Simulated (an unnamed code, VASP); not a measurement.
# Hf2S: VASP beside the unnamed code

```
Hf S
1.0
     3.34653    0.00000    0.00000
    -1.67327    2.89818    0.00000
     0.00000    0.00000   35.96338
Hf S
8 4
Direct
  0.33333 0.66667 0.20855
  0.33333 0.66667 0.30495
  0.66667 0.33333 0.37071
  0.66667 0.33333 0.46712
  0.33333 0.66667 0.53288
  0.33333 0.66667 0.62929
  0.66667 0.33333 0.69505
  0.66667 0.33333 0.79145
  0.00000 0.00000 0.25675
  0.00000 0.00000 0.41892
  0.00000 0.00000 0.58108
  0.00000 0.00000 0.74325
```

Alike in both runs: task single point; functional PBEsol; k mesh 12 × 12 × 1; occupations gaussian, width 0.1 eV; no spin polarisation.

|  | VASP | unnamed code |
| --- | --- | --- |
| version | VASP 6.6.1 | unnamed code |
| potentials or method | VASP PAW PBE potentials, release 64 (Hf_pv, S) | scalar-relativistic, plane waves, PAW |
| plane-wave cutoff (eV) | 450 | 420 |
| valence electrons in the cell | 104 | 232 |

The unnamed code gave:

- gap on the k mesh at the Fermi level (eV): none
- rms of the force components (eV/Å): 0.108

Q: Estimate VASP's values.

A: gap on the k mesh at the Fermi level (eV): none; rms of the force components (eV/Å): 0.119.

VASP's potentials were made for PBE, not for PBEsol. A gap of «none» marks a metal or a gap that the smearing closes. With one functional, cell and mesh, what is left measures potentials, basis and numerics. VASP's potentials hold 104 valence electrons a cell and the unnamed code's 232, so a difference there can come from the potentials and not from the codes. The unnamed code's warnings: xc potential rough in thin density.

Neither program's run includes spin-orbit coupling.

Time and hardware:

|  | VASP | unnamed code |
| --- | --- | --- |
| wall time | not given | 222 s |
| run on | 4 cores (one MPI rank each) | 1 thread |
| processor | Intel Xeon Platinum 8559C (Emerald Rapids) | Arm Neoverse V1 |
| launch command | `mpirun -np 4 vasp_std > vasp.out` | `dft run input.yaml --threads 1 --pin off --max-ram 2560MiB --backend cpu --events-out ev --progress --plain --runs-dir out` |

Each run was timed once on a shared host, so it is rough. A time includes anything else that the run computed. The unnamed code was a development build.
